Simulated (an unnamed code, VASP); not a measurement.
## Two plane-wave programs on LiNbO3

INCAR

```
PREC = Accurate
ENCUT = 520
EDIFF = 1E-7
ISMEAR = 0
SIGMA = 0.05
LREAL = F
LASPH = T
NELM = 100
ALGO = Normal
ISIF = 2
LWAVE = F
LCHARG = F
GGA = PE
NBANDS = 45
```

Contents of KPOINTS:

```
regular mesh
0
Gamma
  6 6 6
```

The input POSCAR:

```
LiNbO3
1.0
    2.5948427099      1.4981331371      4.6721811297
   -2.5948427099      1.4981331371      4.6721811297
    0.0000000000     -2.9962662741      4.6721811297
Li Nb O
2 2 6
Direct
    0.2670963106      0.1799675043      0.3605655585
    0.7816289705      0.7816289705      0.7816289705
    0.0004207091      0.0004207091      0.0004207091
    0.5004207091      0.5004207091      0.5004207091
    0.1105883052      0.3579662670      0.7210657481
    0.7210657481      0.1105883052      0.3579662670
    0.3579662670      0.7210657481      0.1105883052
    0.2210657481      0.8579662670      0.6105883052
    0.8579662670      0.6105883052      0.2210657481
    0.6105883052      0.2210657481      0.8579662670
```

Input for the unnamed code:

```yaml
crystal:
  lattice:
    - [2.5948427099, 1.4981331371, 4.6721811297]
    - [-2.5948427099, 1.4981331371, 4.6721811297]
    - [0.0, -2.9962662741, 4.6721811297]
  atoms:
    - { symbol: Li, position: [0.2670963106, 0.1799675043, 0.3605655585] }
    - { symbol: Li, position: [0.7816289705, 0.7816289705, 0.7816289705] }
    - { symbol: Nb, position: [0.0004207091, 0.0004207091, 0.0004207091] }
    - { symbol: Nb, position: [0.5004207091, 0.5004207091, 0.5004207091] }
    - { symbol: O, position: [0.1105883052, 0.357966267, 0.7210657481] }
    - { symbol: O, position: [0.7210657481, 0.1105883052, 0.357966267] }
    - { symbol: O, position: [0.357966267, 0.7210657481, 0.1105883052] }
    - { symbol: O, position: [0.2210657481, 0.857966267, 0.6105883052] }
    - { symbol: O, position: [0.857966267, 0.6105883052, 0.2210657481] }
    - { symbol: O, position: [0.6105883052, 0.2210657481, 0.857966267] }
basis:
  ecutwfc: 420
kpoints:
  mp_grid: { grid: [6, 6, 6] }
hamiltonian:
  xc: pbe
scf:
  occupations: { method: gaussian, width: 0.05 }
output:
  forces: true
  stress: true
  eigenvalues: true
```

Alike in both runs: task single point; functional PBE; k mesh 6 × 6 × 6; occupations gaussian, width 0.05 eV; no spin polarisation.

|  | VASP | unnamed code |
| --- | --- | --- |
| version | VASP 6.6.1 | unnamed code |
| potentials or method | VASP PAW PBE potentials, release 64 (Li_sv, Nb_sv, O), cutoff 520 eV | scalar-relativistic, plane waves, PAW |
| valence electrons in the cell | 68 | 68 |

|  | VASP | unnamed code | unnamed code less VASP |
| --- | --- | --- | --- |
| gap on the k mesh at the Fermi level (eV) | 3.48 | 3.49 | +0.013 |
| least direct gap on the mesh (eV) | 3.51 | 3.52 | +0.012 |
| rms of the force components (eV/Å) | 0.905 | 0.859 | -0.0456 |

Atom by atom the forces differ by 0.050 eV/Å (rms over components).

Noted on VASP's run: the cutoff is short for stress, so the pressure is rough.

How long it took:

|  | unnamed code | VASP |
| --- | --- | --- |
| wall time | 45 s | not given |
| run on | 2 threads | 1 core |
| processor | Intel Xeon at 2.5 GHz (Skylake/Cascade Lake) | Intel Xeon Platinum 8259CL (Skylake/Cascade Lake) |
| launch command | `dft run input.yaml --threads 2 --pin off --max-ram 5120MiB --backend cpu --events-out ev --progress --plain --runs-dir out` | `mpirun -np 1 vasp_std > vasp.out` |

Each run was timed once on a host shared with other jobs, which can slow it. A run may also have computed things that aren't shown. The unnamed code was a development build.
